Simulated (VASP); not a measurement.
# SnO (P4/nmm) in VASP: single point with PBE

Aim: the single point of SnO with PBE.

Program: VASP 6.6.1. These are calculated values, not measurements. Logs are shortened: lines on timing, memory, paths and dates and some standing lists are left out, and cuts for length are marked.

**1. The cell of the first run**

The structure is tetragonal, space group P4/nmm (No. 129). Conventional cell: a = 3.747 Å, b = 3.747 Å, c = 4.775 Å, α = 90.00°, β = 90.00°, γ = 90.00°. Within 2.9 Å of Sn (site symmetry 4mm) lie 4 O at 2.22 Å. Within 2.9 Å of O (site symmetry -4m2) lie 4 Sn at 2.22 Å and 4 O at 2.65 Å.

**2. Single point, PBE (16.76 Å³/atom)**

Input file INCAR:

```
PREC = Accurate
ENCUT = 520
EDIFF = 1E-7
ISMEAR = -1
SIGMA = 0.05
LREAL = F
LASPH = T
NELM = 60
ALGO = Normal
ISIF = 2
LWAVE = F
LCHARG = T
GGA = PE
LELF = T
LVHAR = T
NBANDS = 28
```

Input file KPOINTS:

```
regular mesh
0
Gamma
  12 12 10
```

Input file POSCAR:

```
SnO
1.0
    3.7472612742      0.0000000000      0.0000000000
    0.0000000000      3.7472612742      0.0000000000
    0.0000000000      0.0000000000      4.7753757638
Sn O
2 2
Direct
    0.5000000000      0.0000000000      0.2485512271
    0.0000000000      0.5000000000      0.7514487729
    0.0000000000      0.0000000000      0.0000000000
    0.5000000000      0.5000000000      0.0000000000
```

Potentials or basis: VASP PAW PBE potentials, release 64 (Sn_d, O).

Run with:

```sh
$ cat potpaw_PBE.64/Sn_d/POTCAR potpaw_PBE.64/O/POTCAR > POTCAR
$ mpirun -np 1 vasp_std > vasp.out
```

OUTCAR:

```text
PREC = Accurate
   ENCUT = 520
   EDIFF = 1E-7
   ISMEAR = -1
   LREAL = F
   LASPH = T
   NELM = 60
   ISIF = 2
   GGA = PE

 ion  position               nearest neighbor table
   1  0.500  0.000  0.249-   3 2.22   4 2.22   4 2.22   3 2.22   2 3.56   2 3.56   2 3.56   2 3.56
                             2 3.58   2 3.58   2 3.58   2 3.58
   2  0.000  0.500  0.751-   3 2.22   4 2.22   3 2.22   4 2.22   1 3.56   1 3.56   1 3.56   1 3.56
                             1 3.58   1 3.58   1 3.58   1 3.58
   3  0.000  0.000  0.000-   1 2.22   2 2.22   2 2.22   1 2.22
   4  0.500  0.500  0.000-   1 2.22   2 2.22   1 2.22   2 2.22

  LATTYP: Found a simple tetragonal cell.
 ALAT       =     3.7472612742
 C/A-ratio  =     1.2743642395

  Lattice vectors:

 A1 = (   3.7472612742,   0.0000000000,   0.0000000000)
 A2 = (   0.0000000000,   3.7472612742,   0.0000000000)
 A3 = (   0.0000000000,   0.0000000000,   4.7753757638)

Analysis of symmetry for initial positions (statically):
=====================================================================
 Subroutine PRICEL returns:
 Original cell was already a primitive cell.

 Routine SETGRP: Setting up the symmetry group for a
 simple tetragonal supercell.

 Subroutine GETGRP returns: Found 16 space group operations
 (whereof  8 operations were pure point group operations)
 out of a pool of 16 trial point group operations.

The static configuration has the point symmetry D_2d.
 The point group associated with its full space group is D_4h.

Analysis of symmetry for dynamics (positions and initial velocities):
=====================================================================
 Subroutine PRICEL returns:
 Original cell was already a primitive cell.

 Routine SETGRP: Setting up the symmetry group for a
 simple tetragonal supercell.

 Subroutine GETGRP returns: Found 16 space group operations
 (whereof  8 operations were pure point group operations)
 out of a pool of 16 trial point group operations.

The dynamic configuration has the point symmetry D_2d.
 The point group associated with its full space group is D_4h.

 Subroutine INISYM returns: Found 16 space group operations
 (whereof  8 operations are pure point group operations),
 and found     1 'primitive' translations

----------------------------------------------------------------------------------------

                                     Primitive cell

  volume of cell :      67.0557

  direct lattice vectors                    reciprocal lattice vectors
     3.747261274  0.000000000  0.000000000     0.266861563  0.000000000  0.000000000
     0.000000000  3.747261274  0.000000000     0.000000000  0.266861563  0.000000000
     0.000000000  0.000000000  4.775375764     0.000000000  0.000000000  0.209407605

  length of vectors
     3.747261274  3.747261274  4.775375764     0.266861563  0.266861563  0.209407605

  position of ions in fractional coordinates (direct lattice)
     0.500000000  0.000000000  0.248551227
     0.000000000  0.500000000  0.751448773
     0.000000000  0.000000000  0.000000000
     0.500000000  0.500000000  0.000000000

  ion indices of the primitive-cell ions
   primitive index   ion index
                 1           1
                 2           2
                 3           3
                 4           4

----------------------------------------------------------------------------------------

 KPOINTS: regular mesh

Automatic generation of k-mesh.
 Grid dimensions read from file:
 generate k-points for:   12   12   10

 Generating k-lattice:

  Cartesian coordinates                     Fractional coordinates (reciprocal lattice)
     0.022238464  0.000000000  0.000000000     0.083333333  0.000000000  0.000000000
     0.000000000  0.022238464  0.000000000     0.000000000  0.083333333  0.000000000
     0.000000000  0.000000000  0.020940760     0.000000000  0.000000000  0.100000000

  Length of vectors
     0.022238464  0.022238464  0.020940760

  Shift w.r.t. Gamma in fractional coordinates (k-lattice)
     0.000000000  0.000000000  0.000000000

 Subroutine IBZKPT returns following result:
 ===========================================

 Found    168 irreducible k-points:

 Following reciprocal coordinates:
            Coordinates               Weight
  0.000000  0.000000  0.000000      1.000000
  0.083333  0.000000  0.000000      4.000000
  0.166667  0.000000  0.000000      4.000000
  0.250000  0.000000  0.000000      4.000000
  0.333333  0.000000  0.000000      4.000000
  0.416667  0.000000  0.000000      4.000000
[... 16 lines left out ...]
  0.333333  0.333333  0.000000      4.000000
  0.416667  0.333333  0.000000      8.000000
 [... further k-points ...]
   k-points           NKPTS =    168   k-points in BZ     NKDIM =    168   number of bands    NBANDS=     28
   number of dos      NEDOS =    301   number of ions     NIONS =      4
   total plane-waves  NPLWV =  28224
   dimension x,y,z NGX =    28 NGY =   28 NGZ =   36
   dimension x,y,z NGXF=    56 NGYF=   56 NGZF=   72
   ions per type =               2   2
   NGX,Y,Z   is equivalent  to a cutoff of  12.42, 12.42, 12.53 a.u.
   NGXF,Y,Z  is equivalent  to a cutoff of  24.84, 24.84, 25.07 a.u.
 SYSTEM =  unknown system
   PREC   = accura    normal or accurate (medium, high low for compatibility)
   ISTART =      0    job   : 0-new  1-cont  2-samecut
   ICHARG =      2    charge: 1-file 2-atom 10-const
   ISPIN  =      1    spin polarized calculation?
   LNONCOLLINEAR =      F non collinear calculations
   LSORBIT =      F    spin-orbit coupling
   LASPH  =      T    aspherical Exc in radial PAW
   ENCUT  =  520.0 eV  38.22 Ry    6.18 a.u.   6.97  6.97  8.88*2*pi/ulx,y,z
   NELM   =     60;   NELMIN=  2; NELMDL= -5     # of ELM steps
   EDIFF  = 0.1E-06   stopping-criterion for ELM
   LREAL  =      F    real-space projection
   EDIFFG = 0.1E-05   stopping-criterion for IOM
   NSW    =      0    number of steps for IOM
   IBRION =     -1    ionic relax: 0-MD 1-quasi-New 2-CG
   NFREE  =      0    steps in history (QN), initial steepest desc. (CG)
   ISIF   =      2    stress and relaxation
   ISYM   =      2    0-nonsym 1-usesym 2-fastsym
   POTIM  = 0.5000    time-step for ionic-motion
   TEBEG  =    0.0;   TEEND  =   0.0 temperature during run
   PSTRESS=    0.0 pullay stress
   NELECT =      40.0000    total number of electrons
   NUPDOWN=      -1.0000    fix difference up-down
   EMIN   =  10.00;   EMAX   =-10.00  energy-range for DOS
   EFERMI =   0.00;   METHOD = LEGACY
   ISMEAR =    -1;   SIGMA  =   0.05  broadening in eV -4-tet -1-fermi 0-gaus
   EFERMI_NEDOS =   21; number of points for ismear=-14 and -15
   IALGO  =     38    algorithm
   IMIX   =      4    mixing-type and parameters
     AMIX     =   0.40;   BMIX     =  1.00
     AMIX_MAG =   1.60;   BMIX_MAG =  1.00
  volume/ion in A,a.u.               =      16.76       113.13
  Fermi-wavevector in a.u.,A,eV,Ry     =   1.378107  2.604245 25.839904  1.899179
  Thomas-Fermi vector in A             =   2.503199
   LORBIT       =      0    0 simple, 1 ext, 2 COOP (PROOUT), +10 PAW based schemes
   GGA     = PE    functional components
   LHFCALC =     F    Hartree Fock is set to
   AEXX    =    0.0000 exact exchange contribution
   IVDW    =     0    specifies the selected vdW correction
   LEPSILON=     F    determine dielectric tensor
   LRPA    =     F    only Hartree local field effects (RPA)
 non-spin polarized calculation
  energy-cutoff  :      520.00
  volume of cell :       67.06
 maximum number of plane-waves:      1828
 NGX is ok and might be reduce to    28

 number of electron      40.0000019 magnetization

 Free energy of the ion-electron system (eV)
  ---------------------------------------------------
  ext. energy  EPLUGINS =         0.00000000
  ---------------------------------------------------
  free energy    TOTEN  =       -22.60135780 eV

  energy without entropy =      -22.59853316  energy(sigma->0) =      -22.59994548

 E-fermi :   7.8230     XC(G=0): -10.5126

 val. band max:        7.8176286791   @ k =   0.0833   0.0000   0.1000
 cond. band min:       7.8312774780   @ k =   0.0000   0.0000   0.1000
 fundamental gap:      0.0136487989
 Fermi energy:         7.8229507805

 k-point     1 :       0.0000    0.0000    0.0000
  band No.  band energies     occupation
      1     -14.3818      2.00000
      2     -13.9507      2.00000
      3     -13.9448      2.00000
      4     -13.9448      2.00000
      5     -13.9003      2.00000
      6     -13.8887      2.00000
[... 20 lines left out ...]
     27      14.2821      0.00000
     28      14.6576      0.00000

 k-point     2 :       0.0833    0.0000    0.0000
  band No.  band energies     occupation
      1     -14.3780      2.00000
      2     -13.9487      2.00000
      3     -13.9442      2.00000
      4     -13.9425      2.00000
      5     -13.9007      2.00000
      6     -13.8857      2.00000
[... 20 lines left out ...]
     27      14.4157      0.00000
     28      15.3031      0.00000

 k-point     3 :       0.1667    0.0000    0.0000
  band No.  band energies     occupation
      1     -14.3671      2.00000
      2     -13.9595      2.00000
      3     -13.9420      2.00000
      4     -13.9358      2.00000
      5     -13.9092      2.00000
      6     -13.9016      2.00000
[... 20 lines left out ...]
     27      14.5616      0.00000
     28      16.6828      0.00000

 k-point     4 :       0.2500    0.0000    0.0000
  band No.  band energies     occupation
      1     -14.3501      2.00000
      2     -14.0365      2.00000
      3     -13.9373      2.00000
      4     -13.9255      2.00000
      5     -13.9157      2.00000
      6     -13.9022      2.00000
[... 20 lines left out ...]
     27      14.7809      0.00000
     28      18.1569      0.00000

 k-point     5 :       0.3333    0.0000    0.0000
  band No.  band energies     occupation
      1     -14.3272      2.00000
      2     -14.1229      2.00000
      3     -13.9303      2.00000
      4     -13.9133      2.00000
      5     -13.9108      2.00000
      6     -13.9021      2.00000
[... 20 lines left out ...]
     27      15.0765      0.00000
     28      17.8876      0.00000

 k-point     6 :       0.4167    0.0000    0.0000
  band No.  band energies     occupation
      1     -14.2962      2.00000
      2     -14.1964      2.00000
      3     -13.9220      2.00000
      4     -13.9102      2.00000
      5     -13.9029      2.00000
      6     -13.9008      2.00000
[... 463 lines left out ...]
      5     -13.9080      2.00000
      6     -13.9014      2.00000
[... 20 lines left out ...]
     27      15.4148      0.00000
     28      16.0794      0.00000

 k-point    22 :       0.5000    0.2500    0.0000
  band No.  band energies     occupation
      1     -14.3007      2.00000
      2     -14.3007      2.00000
      3     -13.9128      2.00000
      4     -13.9128      2.00000
      5     -13.9064      2.00000
      6     -13.9064      2.00000
[... 20 lines left out ...]
     27      15.7209      0.00000
     28      15.7209      0.00000

 k-point    23 :       0.3333    0.3333    0.0000
  band No.  band energies     occupation
      1     -14.3402      2.00000
      2     -14.2607      2.00000
      3     -13.9178      2.00000
      4     -13.9174      2.00000
      5     -13.9102      2.00000
      6     -13.8930      2.00000
[... 20 lines left out ...]
     27      15.2655      0.00000
     28      16.1252      0.00000

 k-point    24 :       0.4167    0.3333    0.0000
  band No.  band energies     occupation
      1     -14.3380      2.00000
      2     -14.2991      2.00000
      3     -13.9207      2.00000
      4     -13.9168      2.00000
      5     -13.9019      2.00000
      6     -13.8877      2.00000
[... 20 lines left out ...]
     27      15.5710      0.00000
     28      15.8001      0.00000

 [... further k-points ...]
[... 5 lines left out ...]
  --------------------------------------------------------------------------------------
  -------------------------------------------------------------------------------------
  Total        2.9097177      2.9097177      1.3135345      0.0000000      0.0000000      0.0000000
  in kB       69.5225883     69.5225883     31.3845965      0.0000000      0.0000000      0.0000000
  external PRESSURE =      56.8099244 kB  Pullay stress =       0.0000000 kB

 VOLUME and BASIS-vectors are now :
 -----------------------------------------------------------------------------
  energy-cutoff  :      520.00
  volume of cell :       67.06
      direct lattice vectors                 reciprocal lattice vectors
     3.747261274  0.000000000  0.000000000     0.266861563  0.000000000  0.000000000
     0.000000000  3.747261274  0.000000000     0.000000000  0.266861563  0.000000000
     0.000000000  0.000000000  4.775375764     0.000000000  0.000000000  0.209407605

 POSITION                                       TOTAL-FORCE (eV/Angst)
 -----------------------------------------------------------------------------------
      1.87363      0.00000      1.18693         0.000000     -0.000000      0.090540
      0.00000      1.87363      3.58845        -0.000000     -0.000000     -0.090540
      0.00000      0.00000      0.00000         0.000000      0.000000      0.000000
      1.87363      1.87363      0.00000         0.000000     -0.000000      0.000000
 -----------------------------------------------------------------------------------
    total drift:                                0.000000      0.000000      0.000000

  FREE ENERGIE OF THE ION-ELECTRON SYSTEM (eV)
  ---------------------------------------------------
  free  energy   TOTEN  =       -22.6013578046 eV

  energy  without entropy=      -22.5985331585  energy(sigma->0) =      -22.59994548
```

Wall time 5.9 min (1 thread of Oxide Virtual Turin-like, shared host); peak memory 0.33 GiB.

Results:

| Quantity | Value |
| --- | --- |
| Free energy | -22.6014 eV |
| Pressure | 5.7 GPa |
| Largest force | 0.091 eV/Å |
| Band gap on the k mesh | zero (bands 20 and 21 overlap by 0.49 eV) |

Forces in eV/Å, atoms in the order of the input:
```
Sn   0.000  0.000  0.091
Sn   0.000  0.000 -0.091
O    0.000  0.000  0.000
O    0.000  0.000  0.000
```

Stress tensor (GPa, compression positive):
```
6.95 0.00 0.00
0.00 6.95 0.00
0.00 0.00 3.14
```

Caveat: the cell stands under pressure; semilocal functionals underestimate gaps, and a narrow one can read as zero; spin-orbit coupling is left out, which moves the levels of the heavy elements.
